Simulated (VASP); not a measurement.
Here is a VASP 6.6.1 calculation.

File INCAR:

```
PREC = Accurate
ENCUT = 500
EDIFF = 1E-6
ISMEAR = 0
SIGMA = 0.2
LREAL = False
LASPH = True
NELM = 120
ALGO = Normal
ISIF = 2
LWAVE = False
LCHARG = False
GGA = PE
NBANDS = 38
GGA_COMPAT = False
```

KPOINTS

```
regular mesh
0
Gamma
  6 6 1
```

File POSCAR:

```
NbTe7
1.0
    3.7854731293      0.0000000000      0.0000000000
   -1.8927365647      3.2783158953      0.0000000000
    0.0000000000      0.0000000000     19.6996678381
Nb Te
1 7
Direct
    0.0000000000      0.0000000000      0.0000000000
    0.3333333333      0.6666666667      0.0914691266
    0.6666666667      0.3333333333      0.9085308734
    1.0000000000      1.0000000000      0.7299993043
    0.0000000000      0.0000000000      0.2700006957
    0.6666666667      0.3333333333      0.3800476497
    0.3333333333      0.6666666667      0.6199523503
    0.0000000000      1.0000000000      0.5000000000
```

Potentials or basis: VASP PAW PBE potentials, release 64 (Nb_sv, Te).

Run with:

```sh
$ cat potpaw_PBE.64/Nb_sv/POTCAR potpaw_PBE.64/Te/POTCAR > POTCAR
$ mpirun -np 1 vasp_std > vasp.out
```

(1) What does it give for the band gap on the k mesh?

(2) What does it give for the largest force?

## Answers

(1) zero (an odd number of electrons rules out a gap without spin polarisation).

(2) 0.058 eV/Å.

Caveat: spin-orbit coupling is left out, which moves the levels of the heavy elements; an odd number of electrons without spin polarisation forces a metal; a magnetic or distorted state may lie lower.

The PBE single point behind this (8 atoms in its input) took 1.7 min on one MPI rank of Intel Xeon (Emerald Rapids). The host was shared, so the time is rough.
